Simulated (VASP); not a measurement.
# InW4 (P6/mmm) in VASP: notebook

Runs on InW4. Level: PBE. Tasks: single point.

Program: VASP 6.6.1. These are calculated values, not measurements. Logs are shortened: lines on timing, memory, paths and dates and some standing lists are left out, and cuts for length are marked.

## 1. The cell of the first run

The structure is hexagonal, space group P6/mmm (No. 191). The conventional cell has a = 5.344 Å, b = 5.344 Å, c = 4.965 Å, α = 90.00°, β = 90.00°, γ = 120.00°. In (site symmetry 6/mmm) has 8 W at 2.48 to 2.67 Å within 3.3 Å. W (site symmetry mmm) has 4 W at 2.67 Å and 2 In at 2.67 Å within 3.5 Å. Within 3.3 Å of W (site symmetry 6/mmm) lie 2 In at 2.48 Å.

The cell was generated, and may not be a known phase.

## 2. Single point, PBE

Input file INCAR:

```
  ALGO = Fast
  EDIFF = 1E-6
  ENCUT = 520
  GGA = PE
  ISIF = 2
  ISMEAR = 0
  LASPH = T
  LCHARG = F
  LREAL = F
  LWAVE = F
  NBANDS = 42
  NELM = 60
  PREC = Accurate
  SIGMA = 0.1
```

Input file KPOINTS:

```
k-points
0
Gamma
  6 6 4
```

Input file POSCAR:

```
InW4
1.0
    5.3443667669      0.0000000000      0.0000000000
   -2.6721833834      4.6283573873      0.0000000000
    0.0000000000      0.0000000000      4.9647206884
In W
1 4
Direct
    0.0000000000      0.0000000000      0.0000000000
    0.5000000000      0.0000000000      0.0000000000
    0.0000000000      0.5000000000      0.0000000000
    0.5000000000      0.5000000000      0.0000000000
    0.0000000000      0.0000000000      0.5000000000
```

Potentials or basis: VASP PAW PBE potentials, release 64 (In_d, W_sv).

The run is started by

```
$ cat potpaw_PBE.64/In_d/POTCAR potpaw_PBE.64/W_sv/POTCAR > POTCAR
$ mpirun -np 1 vasp_std > vasp.out
```

OUTCAR:

```text
EDIFF = 1E-6
   ENCUT = 520
   GGA = PE
   ISIF = 2
   ISMEAR = 0
   LASPH = T
   LREAL = F
   NELM = 60
   PREC = Accurate

 ion  position               nearest neighbor table
   1  0.000  0.000  0.000-   5 2.48   5 2.48   3 2.67   3 2.67   2 2.67   2 2.67   4 2.67   4 2.67

   2  0.500  0.000  0.000-   4 2.67   4 2.67   1 2.67   1 2.67   3 2.67   3 2.67
   3  0.000  0.500  0.000-   1 2.67   1 2.67   4 2.67   4 2.67   2 2.67   2 2.67
   4  0.500  0.500  0.000-   2 2.67   2 2.67   3 2.67   3 2.67   1 2.67   1 2.67
   5  0.000  0.000  0.500-   1 2.48   1 2.48

  LATTYP: Found a hexagonal cell.
 ALAT       =     5.3443667669
 C/A-ratio  =     0.9289633188

  Lattice vectors:

 A1 = (   5.3443667669,   0.0000000000,   0.0000000000)
 A2 = (  -2.6721833834,   4.6283573873,   0.0000000000)
 A3 = (   0.0000000000,   0.0000000000,   4.9647206884)

Analysis of symmetry for initial positions (statically):
=====================================================================
 Subroutine PRICEL returns:
 Original cell was already a primitive cell.

 Routine SETGRP: Setting up the symmetry group for a
 hexagonal supercell.

 Subroutine GETGRP returns: Found 24 space group operations
 (whereof 24 operations were pure point group operations)
 out of a pool of 24 trial point group operations.

The static configuration has the point symmetry D_6h.

Analysis of symmetry for dynamics (positions and initial velocities):
=====================================================================
 Subroutine PRICEL returns:
 Original cell was already a primitive cell.

 Routine SETGRP: Setting up the symmetry group for a
 hexagonal supercell.

 Subroutine GETGRP returns: Found 24 space group operations
 (whereof 24 operations were pure point group operations)
 out of a pool of 24 trial point group operations.

The dynamic configuration has the point symmetry D_6h.

 Subroutine INISYM returns: Found 24 space group operations
 (whereof 24 operations are pure point group operations),
 and found     1 'primitive' translations

----------------------------------------------------------------------------------------

                                     Primitive cell

  volume of cell :     122.8055

  direct lattice vectors                    reciprocal lattice vectors
     5.344366767  0.000000000  0.000000000     0.187112907  0.108029687  0.000000000
    -2.672183383  4.628357387  0.000000000     0.000000000  0.216059374  0.000000000
     0.000000000  0.000000000  4.964720688     0.000000000  0.000000000  0.201421200

  length of vectors
     5.344366767  5.344366767  4.964720688     0.216059374  0.216059374  0.201421200

  position of ions in fractional coordinates (direct lattice)
     0.000000000  0.000000000  0.000000000
     0.500000000  0.000000000  0.000000000
     0.000000000  0.500000000  0.000000000
     0.500000000  0.500000000  0.000000000
     0.000000000  0.000000000  0.500000000

  ion indices of the primitive-cell ions
   primitive index   ion index
                 1           1
                 2           2
                 3           3
                 4           4
                 5           5

----------------------------------------------------------------------------------------

 KPOINTS: k-points

Automatic generation of k-mesh.
 Grid dimensions read from file:
 generate k-points for:    6    6    4

 Generating k-lattice:

  Cartesian coordinates                     Fractional coordinates (reciprocal lattice)
     0.031185484  0.018004948  0.000000000     0.166666667  0.000000000  0.000000000
     0.000000000  0.036009896  0.000000000     0.000000000  0.166666667  0.000000000
     0.000000000  0.000000000  0.050355300     0.000000000  0.000000000  0.250000000

  Length of vectors
     0.036009896  0.036009896  0.050355300

  Shift w.r.t. Gamma in fractional coordinates (k-lattice)
     0.000000000  0.000000000  0.000000000

 Subroutine IBZKPT returns following result:
 ===========================================

 Found     21 irreducible k-points:

 Following reciprocal coordinates:
            Coordinates               Weight
  0.000000  0.000000  0.000000      1.000000
  0.166667  0.000000  0.000000      6.000000
  0.333333  0.000000  0.000000      6.000000
  0.500000  0.000000  0.000000      3.000000
  0.166667  0.166667  0.000000      6.000000
  0.333333  0.166667  0.000000     12.000000
[... 13 lines left out ...]
  0.333333  0.166667  0.500000     12.000000
  0.333333  0.333333  0.500000      2.000000
   k-points           NKPTS =     21   k-points in BZ     NKDIM =     21   number of bands    NBANDS=     42
   number of dos      NEDOS =    301   number of ions     NIONS =      5
   total plane-waves  NPLWV =  64000
   dimension x,y,z NGX =    40 NGY =   40 NGZ =   40
   dimension x,y,z NGXF=    80 NGYF=   80 NGZF=   80
   ions per type =               1   4
   NGX,Y,Z   is equivalent  to a cutoff of  12.44, 12.44, 13.39 a.u.
   NGXF,Y,Z  is equivalent  to a cutoff of  24.89, 24.89, 26.79 a.u.
 SYSTEM =  unknown system
   PREC   = accura    normal or accurate (medium, high low for compatibility)
   ISTART =      0    job   : 0-new  1-cont  2-samecut
   ICHARG =      2    charge: 1-file 2-atom 10-const
   ISPIN  =      1    spin polarized calculation?
   LNONCOLLINEAR =      F non collinear calculations
   LSORBIT =      F    spin-orbit coupling
   LASPH  =      T    aspherical Exc in radial PAW
   ENCUT  =  520.0 eV  38.22 Ry    6.18 a.u.   9.94  9.94  9.23*2*pi/ulx,y,z
   NELM   =     60;   NELMIN=  2; NELMDL= -5     # of ELM steps
   EDIFF  = 0.1E-05   stopping-criterion for ELM
   LREAL  =      F    real-space projection
   EDIFFG = 0.1E-04   stopping-criterion for IOM
   NSW    =      0    number of steps for IOM
   IBRION =     -1    ionic relax: 0-MD 1-quasi-New 2-CG
   NFREE  =      0    steps in history (QN), initial steepest desc. (CG)
   ISIF   =      2    stress and relaxation
   ISYM   =      2    0-nonsym 1-usesym 2-fastsym
   POTIM  = 0.5000    time-step for ionic-motion
   TEBEG  =    0.0;   TEEND  =   0.0 temperature during run
   PSTRESS=    0.0 pullay stress
   NELECT =      69.0000    total number of electrons
   NUPDOWN=      -1.0000    fix difference up-down
   EMIN   =  10.00;   EMAX   =-10.00  energy-range for DOS
   EFERMI =   0.00;   METHOD = LEGACY
   ISMEAR =     0;   SIGMA  =   0.10  broadening in eV -4-tet -1-fermi 0-gaus
   EFERMI_NEDOS =   21; number of points for ismear=-14 and -15
   IALGO  =     68    algorithm
   IMIX   =      4    mixing-type and parameters
     AMIX     =   0.40;   BMIX     =  1.00
     AMIX_MAG =   1.60;   BMIX_MAG =  1.00
  volume/ion in A,a.u.               =      24.56       165.75
  Fermi-wavevector in a.u.,A,eV,Ry     =   1.350886  2.552803 24.829158  1.824892
  Thomas-Fermi vector in A             =   2.478353
   LORBIT       =      0    0 simple, 1 ext, 2 COOP (PROOUT), +10 PAW based schemes
   GGA     = PE    functional components
   LHFCALC =     F    Hartree Fock is set to
   AEXX    =    0.0000 exact exchange contribution
   IVDW    =     0    specifies the selected vdW correction
   LEPSILON=     F    determine dielectric tensor
   LRPA    =     F    only Hartree local field effects (RPA)
 non-spin polarized calculation
 RMM-DIIS sequential band-by-band and
 Gauss-broadening in eV      SIGMA  =   0.10
  energy-cutoff  :      520.00
  volume of cell :      122.81
 maximum number of plane-waves:      3324
 NGX is ok and might be reduce to    40

 number of electron      69.0000007 magnetization

 Free energy of the ion-electron system (eV)
  ---------------------------------------------------
  ext. energy  EPLUGINS =         0.00000000
  ---------------------------------------------------
  free energy    TOTEN  =       -40.90987077 eV

  energy without entropy =      -40.87272681  energy(sigma->0) =      -40.89129879

 E-fermi :   5.8356     XC(G=0): -10.7290

 val. band max:        5.8228978522   @ k =   0.3333   0.1667   0.5000
 cond. band min:       5.8709135422   @ k =   0.3333   0.0000   0.2500
 fundamental gap:      0.0480156901
 Fermi energy:         5.8355705634

 k-point     1 :       0.0000    0.0000    0.0000
  band No.  band energies     occupation
      1     -68.5035      2.00000
      2     -68.1277      2.00000
      3     -68.0089      2.00000
      4     -68.0089      2.00000
      5     -32.9799      2.00000
      6     -32.7107      2.00000
[... 34 lines left out ...]
     41       8.7880      0.00000
     42       8.9838      0.00000

 k-point     2 :       0.1667    0.0000    0.0000
  band No.  band energies     occupation
      1     -68.5035      2.00000
      2     -68.1207      2.00000
      3     -68.0160      2.00000
      4     -68.0089      2.00000
      5     -32.9140      2.00000
      6     -32.7101      2.00000
[... 34 lines left out ...]
     41       8.0345      0.00000
     42       8.8188      0.00000

 k-point     3 :       0.3333    0.0000    0.0000
  band No.  band energies     occupation
      1     -68.5035      2.00000
      2     -68.1027      2.00000
      3     -68.0342      2.00000
      4     -68.0089      2.00000
      5     -32.7923      2.00000
      6     -32.7089      2.00000
[... 34 lines left out ...]
     41       7.5523      0.00000
     42       8.6221      0.00000

 k-point     4 :       0.5000    0.0000    0.0000
  band No.  band energies     occupation
      1     -68.5035      2.00000
      2     -68.0882      2.00000
      3     -68.0487      2.00000
      4     -68.0088      2.00000
      5     -32.7574      2.00000
      6     -32.7083      2.00000
[... 709 lines left out ...]
     41       7.6877      0.00000
     42       8.8774      0.00000

 k-point    20 :       0.3333    0.1667    0.5000
  band No.  band energies     occupation
      1     -68.5030      2.00000
      2     -68.0882      2.00000
      3     -68.0487      2.00000
      4     -68.0089      2.00000
      5     -32.7420      2.00000
      6     -32.6918      2.00000
[... 34 lines left out ...]
     41       7.9016      0.00000
     42       8.2676      0.00000

 k-point    21 :       0.3333    0.3333    0.5000
  band No.  band energies     occupation
      1     -68.5030      2.00000
      2     -68.0684      2.00000
      3     -68.0684      2.00000
      4     -68.0089      2.00000
      5     -32.7370      2.00000
      6     -32.6383      2.00000
[... 34 lines left out ...]
     41       7.4045      0.00000
     42       7.5205      0.00000

------------------------ aborting loop because EDIFF is reached ----------------------------------------

  FORCE on cell =-STRESS in cart. coord.  units (eV):
  Direction    XX          YY          ZZ          XY          YZ          ZX
  --------------------------------------------------------------------------------------
  -------------------------------------------------------------------------------------
  Total        0.1903142      0.1903142      0.0740169      0.0000000     -0.0000000      0.0000000
  in kB        2.4829261      2.4829261      0.9656579      0.0000000     -0.0000000      0.0000000
  external PRESSURE =       1.9771701 kB  Pullay stress =       0.0000000 kB

 VOLUME and BASIS-vectors are now :
 -----------------------------------------------------------------------------
  energy-cutoff  :      520.00
  volume of cell :      122.81
      direct lattice vectors                 reciprocal lattice vectors
     5.344366767  0.000000000  0.000000000     0.187112907  0.108029687  0.000000000
    -2.672183383  4.628357387  0.000000000     0.000000000  0.216059374  0.000000000
     0.000000000  0.000000000  4.964720688     0.000000000  0.000000000  0.201421200

 POSITION                                       TOTAL-FORCE (eV/Angst)
 -----------------------------------------------------------------------------------
      0.00000      0.00000      0.00000         0.000000      0.000000      0.000000
      2.67218      0.00000      0.00000         0.000000      0.000000      0.000000
     -1.33609      2.31418      0.00000         0.000000      0.000000      0.000000
      1.33609      2.31418      0.00000        -0.000000      0.000000      0.000000
      0.00000      0.00000      2.48236         0.000000      0.000000      0.000000
 -----------------------------------------------------------------------------------
    total drift:                               -0.000000      0.000000     -0.000000

  FREE ENERGIE OF THE ION-ELECTRON SYSTEM (eV)
  ---------------------------------------------------
  free  energy   TOTEN  =       -40.9098707735 eV

  energy  without entropy=      -40.8727268123  energy(sigma->0) =      -40.89129879
```

Wall time 7.4 min (1 thread of AMD EPYC 7R13, shared host); peak memory 0.29 GiB.

Results:

```
Free energy            : -40.9099 eV
Pressure               : 0.2 GPa
Band gap on the k mesh : zero (an odd number of electrons rules out a gap without spin polarisation)
```

Stress tensor (GPa, compression positive):
```
0.25 0.00 0.00
0.00 0.25 0.00
0.00 0.00 0.10
```

Caveat: spin-orbit coupling is left out, which moves the levels of the heavy elements.

## 3. Single point, PBE

This run uses another cell than the first one, of 21.58 Å³/atom.

Input file INCAR:

```
PREC = Accurate ; ENCUT = 520
EDIFF = 1E-6 ; ISMEAR = 0
SIGMA = 0.1 ; LREAL = F
LASPH = T ; NELM = 100
ALGO = Normal ; ISIF = 2
LWAVE = F ; LCHARG = F
GGA = PE ; NBANDS = 42
```

Input file KPOINTS:

```
regular mesh
0
Gamma
  6 6 4
```

POSCAR, as its differences from that of step 2:

```diff
@@ -2,5 +2,5 @@
 1.0
-    5.3443667669      0.0000000000      0.0000000000
-   -2.6721833834      4.6283573873      0.0000000000
-    0.0000000000      0.0000000000      4.9647206884
+    4.5471524200      0.0000000000      0.0000000000
+   -2.2735762100      3.9379495100      0.0000000000
+    0.0000000000      0.0000000000      6.0264712400
 In W
```

Potentials or basis: VASP PAW PBE potentials, release 64 (In_d, W_sv).

The run is started by

```
$ cat potpaw_PBE.64/In_d/POTCAR potpaw_PBE.64/W_sv/POTCAR > POTCAR
$ mpirun -np 1 vasp_std > vasp.out
```

Run time: 3.7 min. Hardware: 1 thread of AMD EPYC 7R13, shared host; peak memory 0.28 GiB.

Results (log left out):

```yaml
Free_energy: -24.9600 eV
Pressure: 87.5 GPa
Band_gap_on_the_k_mesh: zero (an odd number of electrons rules out a gap without spin polarisation)
```

Stress tensor (GPa, compression positive):
```
144.13   0.00   0.00
  0.00 144.13   0.00
  0.00   0.00 -25.62
```

Levels at points of the mesh, in eV from the Fermi level:
| k point | band 32 | band 33 | band 34 | band 35 | band 36 | band 37 | band 38 | band 39 |
| --- | --- | --- | --- | --- | --- | --- | --- | --- |
| (0.00, 0.00, 0.00) | -0.48 | -0.48 | 0.42 | 0.42 | 1.32 | 2.01 | 2.01 | 2.13 |
| (0.50, 0.00, 0.00) | -1.12 | -0.24 | -0.15 | -0.11 | 0.05 | 0.34 | 0.46 | 0.51 |
| (0.00, 0.00, 0.50) | -0.65 | -0.65 | -0.21 | -0.21 | 1.61 | 1.61 | 3.44 | 3.44 |
| (0.50, 0.00, 0.50) | -0.88 | -0.70 | -0.41 | -0.24 | -0.20 | 0.12 | 0.22 | 0.75 |

Caveat: the stress differs along the axes, from -26 to 144 GPa; spin-orbit coupling is left out, which moves the levels of the heavy elements.

## 4. Single point, PBE

Input file INCAR:

```
PREC = Accurate ; ENCUT = 520
EDIFF = 1E-6 ; ISMEAR = 0
SIGMA = 0.1 ; LREAL = F
LASPH = T ; NELM = 80
ALGO = Fast ; ISIF = 2
LWAVE = F ; LCHARG = T
GGA = PE ; LELF = T
LVHAR = T ; NBANDS = 42
```

Input file KPOINTS:

```
regular mesh
0
Gamma
  12 12 8
```

POSCAR, as its differences from that of step 3:

```diff
@@ -2,5 +2,5 @@
 1.0
-    4.5471524200      0.0000000000      0.0000000000
-   -2.2735762100      3.9379495100      0.0000000000
-    0.0000000000      0.0000000000      6.0264712400
+    5.3409393176      0.0000000000      0.0000000000
+   -2.6704696588      4.6253891291      0.0000000000
+    0.0000000000      0.0000000000      4.9763459867
 In W
```

The run is started by

```
$ cat potpaw_PBE.64/In_d/POTCAR potpaw_PBE.64/W_sv/POTCAR > POTCAR
$ mpirun -np 1 vasp_std > vasp.out
```

Wall time 32 min (1 thread of AMD EPYC 7R13, shared host); peak memory 0.52 GiB.

Results (log left out):

| Quantity | Value |
| --- | --- |
| Free energy | -40.8911 eV |
| Pressure | 0.3 GPa |
| Band gap on the k mesh | zero (an odd number of electrons rules out a gap without spin polarisation) |

Stress tensor (GPa, compression positive):
```
0.31 0.00 0.00
0.00 0.31 0.00
0.00 0.00 0.14
```

Levels at points of the mesh, in eV from the Fermi level:
```
           k point  band 32  band 33  band 34  band 35  band 36  band 37  band 38  band 39
(0.00, 0.00, 0.00)    -0.21    -0.15    -0.15     0.80     1.28     1.28     1.88     1.92
(0.50, 0.00, 0.00)    -0.92    -0.68    -0.62     0.11     0.48     0.54     0.54     0.64
(0.00, 0.00, 0.50)    -1.26    -0.71    -0.03    -0.03     1.35     1.35     2.35     2.36
(0.50, 0.00, 0.50)    -0.59    -0.50    -0.48    -0.39     0.38     0.40     0.55     1.63
```

Caveat: spin-orbit coupling is left out, which moves the levels of the heavy elements.

## 5. The runs side by side

| cell | k mesh | gap on the mesh (eV) | pressure (GPa) |
| --- | --- | --- | --- |
| a = 5.344, b = 5.344, c = 4.965 Å, angles 90.0, 90.0, 120.0°, 5 atoms | 6 × 6 × 4 | none | 0.2 |
| a = 4.547, b = 4.547, c = 6.026 Å, angles 90.0, 90.0, 120.0°, 5 atoms | 6 × 6 × 4 | none | 87.5 |
| a = 5.341, b = 5.341, c = 4.976 Å, angles 90.0, 90.0, 120.0°, 5 atoms | 12 × 12 × 8 | none | 0.3 |

Alike in all rows: task single point; level PBE; potentials or basis VASP PAW PBE potentials, release 64 (In_d, W_sv); no spin polarisation; cutoff (eV) 520; smearing gaussian 0.1 eV.

Caveats: spin-orbit coupling is left out, which moves the levels of the heavy elements; the stress differs along the axes, from -26 to 144 GPa (at least some runs).

Absolute energies hang on the potentials; compare differences alone.

The gap in the log of VASP goes by the Fermi energy; the results here count the filled bands.